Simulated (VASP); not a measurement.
## Li4GeN2: single point with PBE

The system is Li4GeN2.

```
Li Ge N
1.0
    -2.84542    2.84542    2.16925
     2.84542   -2.84542    2.16925
     2.84542    2.84542   -2.16925
Li Ge N
4 1 2
Cartesian
  1.7060 1.7060 0.0000
  1.1394 1.1394 2.1693
  -1.1394 1.1394 2.1693
  1.1394 -1.1394 2.1693
  0.0000 0.0000 0.0000
  2.8454 0.0000 1.0846
  0.0000 2.8454 1.0846
```

The cell was generated, and may not be a known phase.

```yaml
Program: VASP 6.6.1
Task: single point
Functional: PBE
Potentials_or_basis: VASP PAW PBE potentials, release 64 (Li_sv, Ge_d, N)
Cutoff: 750 eV
k_mesh: 3 × 3 × 3
Occupations: gaussian, width 0.15 eV
Spin: no spin polarisation
Dipole_correction: no
Further_INCAR_settings: ALGO = Normal; EDIFF = 1e-06; NBANDS = 27
```

```json
{
  "Pressure": "0.0 GPa",
  "Largest force": "0.009 eV/Å",
  "Band gap on the k mesh": "zero (bands 18 and 19 overlap by 0.52 eV)"
}
```

Forces on the atoms (eV/Å):
```
Li  -0.006 -0.006  0.000
Li   0.006  0.006  0.000
Li  -0.006  0.006  0.000
Li   0.006 -0.006  0.000
Ge   0.000  0.000  0.000
N    0.000  0.000  0.000
N    0.000  0.000  0.000
```

Stress tensor (GPa, compression positive):
```
-0.06  0.00  0.00
 0.00 -0.06  0.00
 0.00  0.00  0.23
```

Levels at points of the mesh, in eV from the Fermi level:
```csv
k point,band 14,band 15,band 16,band 17,band 18,band 19,band 20,band 21,band 22,band 23
"(0.00, 0.00, 0.00)",-4.30,-4.30,-1.69,-1.69,-0.05,0.96,0.96,2.58,3.65,4.77
```

Wall time 22 s on 1 thread of Intel Xeon 8481C (shared host), peak memory 0.25 GiB.

Caveat: the k points lie up to 0.61 Å⁻¹ apart, too coarse for converged energies and pressures of a metal.
